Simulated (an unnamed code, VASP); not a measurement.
One calculation of La2Ta, two programs

```
CELL_PARAMETERS angstrom
5.40650 0.00000 0.00000
-2.70325 4.68216 0.00000
0.00000 0.00000 3.30763
ATOMIC_POSITIONS crystal
La 0.00000 0.00000 0.50000
La 0.33333 0.66667 0.00000
Ta 0.66667 0.33333 0.50000
```

Change from the starting cell: species swapped into the In2Bi type (P-6m2, No. 187).

Alike in both runs: functional PBE; k mesh 4 × 4 × 6; occupations gaussian, width 0.2 eV; no spin polarisation.

The unnamed code relaxed the structure, and its values are those at the end. VASP's run is a single point on that final structure, the one shown.

|  | VASP | unnamed code |
| --- | --- | --- |
| version | VASP 6.6.1 | unnamed code |
| potentials or method | VASP PAW PBE potentials, release 64 (La, Ta_pv) | scalar-relativistic, plane waves, PAW |
| plane-wave cutoff (eV) | 520 | 420 |
| valence electrons in the cell | 33 | 35 |

```tsv
	VASP	unnamed code	unnamed code less VASP
gap on the k mesh at the Fermi level (eV)	none	none	-
pressure (GPa)	0.2	0.2	-0.06
```

A gap of «none» marks a metal or a gap that the smearing closes. With one functional, cell and mesh, what is left measures potentials, basis and numerics. VASP's potentials hold 33 valence electrons a cell and the unnamed code's 35, so a difference there can come from the potentials and not from the codes.

Spin-orbit coupling is off throughout.

Run times:

|  | unnamed code | VASP |
| --- | --- | --- |
| wall time | 7.7 s | not given |
| run on | 1 thread | 1 core |
| processor | Arm Neoverse V1 | Intel Xeon Platinum 8488C (Sapphire Rapids) |
| launch command | `dft run input.yaml --threads 1 --pin off --max-ram 2560MiB --backend cpu --events-out ev --progress --plain --runs-dir out` | `mpirun -np 1 vasp_std > vasp.out` |

Each run was timed once on a shared host, so it is rough. The unnamed code's time covers its whole relaxation, of 2 steps. The unnamed code was a development build. These times show the scale of the cost.
